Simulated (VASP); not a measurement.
# WBrF4 (F-43m) in VASP: single point with PBE

Aim: the single point of WBrF4 with PBE.

Everything below comes from runs of VASP 6.6.1. Logs are shortened: lines on timing, memory, paths and dates and some standing lists are left out, and cuts for length are marked.

## (1) The cell of the first run

The structure is cubic, space group F-43m (No. 216). The conventional cell has a = 6.416 Å, b = 6.416 Å, c = 6.416 Å, α = 90.00°, β = 90.00°, γ = 90.00°. W (site symmetry -43m) has 12 F at 2.66 Å and 4 Br at 2.78 Å within 3.5 Å. Within 3.5 Å of Br (site symmetry -43m) lie 12 F at 2.66 Å and 4 W at 2.78 Å. F (site symmetry 3m) has 6 F at 2.25 to 2.29 Å and 3 W at 2.66 Å and 3 Br at 2.66 Å within 3.0 Å.

The cell was generated, and may not be a known phase.

## (2) Single point, PBE, collinear spin

Contents of INCAR:

```
SYSTEM = WBrF4
PREC     = Accurate       ! precision mode
ENCUT    = 520            ! plane-wave cutoff, eV
EDIFF    = 1E-7           ! SCF threshold, eV
ISMEAR   = 0              ! smearing method
SIGMA    = 0.1            ! smearing width, eV
LREAL    = .FALSE.        ! projectors in reciprocal space
LASPH    = .TRUE.         ! aspherical terms in the spheres
NELM     = 150            ! most SCF steps
ALGO     = Normal         ! electronic algorithm
ISIF     = 2              ! what is computed and relaxed
LWAVE    = .FALSE.        ! write WAVECAR
LCHARG   = .FALSE.        ! write CHGCAR
ISPIN    = 2              ! spin polarisation
MAGMOM   = 1.15 0 0 0 0 0 ! initial moments
LORBIT   = 11             ! projections on sites
LMAXMIX  = 4              ! l up to which the mixer works
GGA      = PE             ! functional
NBANDS   = 38             ! bands
```

Contents of KPOINTS:

```
regular mesh
0
G
  10 10 10
  0 0 0
```

Contents of POSCAR:

```
WBrF4
1.0
    0.0000000000      3.2079218883      3.2079218883
    3.2079218883      0.0000000000      3.2079218883
    3.2079218883      3.2079218883      0.0000000000
W Br F
1 1 4
Direct
    0.0000000000      0.0000000000      0.0000000000
    0.7500000000      0.7500000000      0.7500000000
    0.3738307145      0.8785078565      0.3738307145
    0.3738307145      0.3738307145      0.8785078565
    0.3738307145      0.3738307145      0.3738307145
    0.8785078565      0.3738307145      0.3738307145
```

Potentials or basis: VASP PAW PBE potentials, release 64 (W_sv, Br, F).

Started as:

```bash
$ cat potpaw_PBE.64/W_sv/POTCAR potpaw_PBE.64/Br/POTCAR potpaw_PBE.64/F/POTCAR > POTCAR
$ mpirun -np 1 vasp_std > vasp.out
```

OUTCAR:

```text
SYSTEM = WBrF4
   PREC = Accurate
   ENCUT = 520
   EDIFF = 1E-7
   ISMEAR = 0
   LREAL = .FALSE.
   LASPH = .TRUE.
   NELM = 150
   ISIF = 2
   ISPIN = 2
   LORBIT = 11
   GGA = PE

 ion  position               nearest neighbor table
   1  0.000  0.000  0.000-   3 2.66   6 2.66   4 2.66   6 2.66   3 2.66   4 2.66   5 2.66   5 2.66
                             5 2.66   3 2.66   4 2.66   6 2.66   2 2.78   2 2.78   2 2.78   2 2.78
   2  0.750  0.750  0.750-   1 2.78   1 2.78   1 2.78   1 2.78
   3  0.374  0.879  0.374-   1 2.66   1 2.66   1 2.66
   4  0.374  0.374  0.879-   1 2.66   1 2.66   1 2.66
   5  0.374  0.374  0.374-   1 2.66   1 2.66   1 2.66
   6  0.879  0.374  0.374-   1 2.66   1 2.66   1 2.66

  LATTYP: Found a face centered cubic cell.
 ALAT       =     6.4158437766

  Lattice vectors:

 A1 = (   0.0000000000,   3.2079218883,   3.2079218883)
 A2 = (   3.2079218883,   0.0000000000,   3.2079218883)
 A3 = (   3.2079218883,   3.2079218883,   0.0000000000)

Analysis of symmetry for initial positions (statically):
=====================================================================
 Subroutine PRICEL returns:
 Original cell was already a primitive cell.

 Routine SETGRP: Setting up the symmetry group for a
 face centered cubic supercell.

 Subroutine GETGRP returns: Found 24 space group operations
 (whereof 24 operations were pure point group operations)
 out of a pool of 48 trial point group operations.

The static configuration has the point symmetry T_d .

Analysis of symmetry for dynamics (positions and initial velocities):
=====================================================================
 Subroutine PRICEL returns:
 Original cell was already a primitive cell.

 Routine SETGRP: Setting up the symmetry group for a
 face centered cubic supercell.

 Subroutine GETGRP returns: Found 24 space group operations
 (whereof 24 operations were pure point group operations)
 out of a pool of 48 trial point group operations.

The dynamic configuration has the point symmetry T_d .

Analysis of structural, dynamic, and magnetic symmetry:
=====================================================================
 Subroutine PRICEL returns:
 Original cell was already a primitive cell.

 Routine SETGRP: Setting up the symmetry group for a
 face centered cubic supercell.

 Subroutine GETGRP returns: Found 24 space group operations
 (whereof 24 operations were pure point group operations)
 out of a pool of 48 trial point group operations.

[... 142 lines left out ...]
  volume of cell :       66.02
 maximum number of plane-waves:      1807
 NGX is ok and might be reduce to    36

 number of electron      48.9999996 magnetization       0.9943716

 Free energy of the ion-electron system (eV)
  ---------------------------------------------------
  ext. energy  EPLUGINS =         0.00000000
  ---------------------------------------------------
  free energy    TOTEN  =       -22.72813613 eV

  energy without entropy =      -22.71660618  energy(sigma->0) =      -22.72237116

 E-fermi :   5.2677     XC(G=0): -11.9504

 val. band max:        5.2596007889   @ k =  -0.4000   0.3000   0.0000
 cond. band min:       5.2855670432   @ k =  -0.4000   0.2000   0.0000
 fundamental gap:      0.0259662544
 Fermi energy:         5.2677371966

 spin component 1

 k-point     1 :       0.0000    0.0000    0.0000
  band No.  band energies     occupation
      1     -71.5081      1.00000
      2     -35.5481      1.00000
      3     -35.5481      1.00000
      4     -35.5481      1.00000
      5     -17.8843      1.00000
      6     -15.7299      1.00000
[... 925 lines left out ...]
     35      18.7511      0.00000
     36      20.8350      0.00000

 [... further k-points ...]

 spin component 2

 k-point     1 :       0.0000    0.0000    0.0000
  band No.  band energies     occupation
      1     -70.9114      1.00000
      2     -34.7502      1.00000
      3     -34.7502      1.00000
      4     -34.7502      1.00000
      5     -17.9714      1.00000
      6     -15.8349      1.00000
[... 925 lines left out ...]
     35      18.8437      0.00000
     36      20.9981      0.00000

 [... further k-points ...]

 [bands above 36 left out]

------------------------ aborting loop because EDIFF is reached ----------------------------------------

  FORCE on cell =-STRESS in cart. coord.  units (eV):
  Direction    XX          YY          ZZ          XY          YZ          ZX
  --------------------------------------------------------------------------------------
  -------------------------------------------------------------------------------------
  Total       -0.0831602     -0.0831602     -0.0831602     -0.0000000      0.0000000     -0.0000000
  in kB       -2.0180159     -2.0180159     -2.0180159     -0.0000000      0.0000000     -0.0000000
  external PRESSURE =      -2.0180159 kB  Pullay stress =       0.0000000 kB

 VOLUME and BASIS-vectors are now :
 -----------------------------------------------------------------------------
  energy-cutoff  :      520.00
  volume of cell :       66.02
      direct lattice vectors                 reciprocal lattice vectors
     0.000000000  3.207921888  3.207921888    -0.155864144  0.155864144  0.155864144
     3.207921888  0.000000000  3.207921888     0.155864144 -0.155864144  0.155864144
     3.207921888  3.207921888  0.000000000     0.155864144  0.155864144 -0.155864144

 POSITION                                       TOTAL-FORCE (eV/Angst)
 -----------------------------------------------------------------------------------
      0.00000      0.00000      0.00000        -0.000000     -0.000000     -0.000000
      4.81188      4.81188      4.81188        -0.000000     -0.000000     -0.000000
      4.01740      2.39844      4.01740        -0.001326      0.001326     -0.001326
      4.01740      4.01740      2.39844        -0.001326     -0.001326      0.001326
      2.39844      2.39844      2.39844         0.001326      0.001326      0.001326
      2.39844      4.01740      4.01740         0.001326     -0.001326     -0.001326
 -----------------------------------------------------------------------------------
    total drift:                               -0.000000     -0.000000     -0.000000

  FREE ENERGIE OF THE ION-ELECTRON SYSTEM (eV)
  ---------------------------------------------------
  free  energy   TOTEN  =       -22.7281361320 eV

  energy  without entropy=      -22.7166061786  energy(sigma->0) =      -22.72237116

 total charge

# of ion       s       p       d       tot
------------------------------------------
    1        2.206   6.094   2.834  11.133
    2        1.651   2.992   0.078   4.721
    3        1.761   4.256   0.000   6.016
    4        1.761   4.256   0.000   6.016
    5        1.761   4.256   0.000   6.016
    6        1.761   4.256   0.000   6.016
--------------------------------------------------
tot         10.899  26.109   2.912  39.920

 magnetization (x)

# of ion       s       p       d       tot
------------------------------------------
    1        0.020   0.009   1.138   1.167
    2        0.003  -0.116   0.007  -0.107
    3        0.002  -0.057   0.000  -0.055
    4        0.002  -0.057   0.000  -0.055
    5        0.002  -0.057   0.000  -0.055
    6        0.002  -0.057   0.000  -0.055
--------------------------------------------------
tot          0.030  -0.336   1.145   0.839
```

stdout:

```text
POSCAR found type information on POSCAR W BrF
 POSCAR found :  3 types and       6 ions
 scaLAPACK will be used
 LDA part: xc-table for (Slater+PW92), standard interpolation
 POSCAR, INCAR and KPOINTS ok, starting setup
 FFT: planning ... GRIDC
 FFT: planning ... GRID_SOFT
 FFT: planning ... GRID
 WAVECAR not read
 entering main loop
```

It took 5.3 min on 1 thread of Intel Xeon 8481C, shared host; peak memory 0.36 GiB.

What came out:

| Quantity | Value |
| --- | --- |
| Free energy | -22.7281 eV |
| Pressure | -0.2 GPa |
| Band gap on the k mesh | zero (filled and empty bands overlap) |
| Net moment | 0.99 μB per cell |
| Site moments | W +1.17; Br -0.11; F -0.06 μB |
| Valence electrons inside the program's atomic spheres | W 11.13; Br 4.72; F 6.02 |

Forces on the atoms (eV/Å):
```
W    0.000  0.000  0.000
Br   0.000  0.000  0.000
F   -0.001  0.001 -0.001
F   -0.001 -0.001  0.001
F    0.001  0.001  0.001
F    0.001 -0.001 -0.001
```

Caveat: spin-orbit coupling is left out, which moves the levels of the heavy elements.

The gap in the log of VASP goes by the Fermi energy; the results here count the filled bands.